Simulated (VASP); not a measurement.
Input of a VASP 6.6.1 run:

Contents of INCAR:

```
SYSTEM = Nb
ALGO = Normal
EDIFF = 1E-6
ENCUT = 500
GGA = PE
GGA_COMPAT = .False.
ISIF = 2
ISMEAR = 0
LASPH = .True.
LCHARG = .True.
LELF = .True.
LREAL = .False.
LVHAR = .True.
LWAVE = .False.
NBANDS = 12
NELM = 120
PREC = Accurate
SIGMA = 0.1
```

The input KPOINTS:

```
k-points
0
Gamma
  18 18 18
  0 0 0
```

POSCAR

```
Nb
1.0
   -1.6555580560      1.6555580560      1.6555580560
    1.6555580560     -1.6555580560      1.6555580560
    1.6555580560      1.6555580560     -1.6555580560
Nb
1
Direct
    0.0000000000      0.0000000000      0.0000000000
```

Potentials or basis: VASP PAW PBE potentials, release 64 (Nb_sv).

Run with:

```sh
$ cat potpaw_PBE.64/Nb_sv/POTCAR > POTCAR
$ mpirun -np 1 vasp_std > vasp.out
```

Q: What does it give for the pressure?

A: -0.4 GPa.

Q: Predict the band gap on the k mesh.

A: Zero (an odd number of electrons rules out a gap without spin polarisation).

Timing: the PBE single point behind this took 34 s on one MPI rank of Intel Xeon 8481C. The host was shared with other jobs.
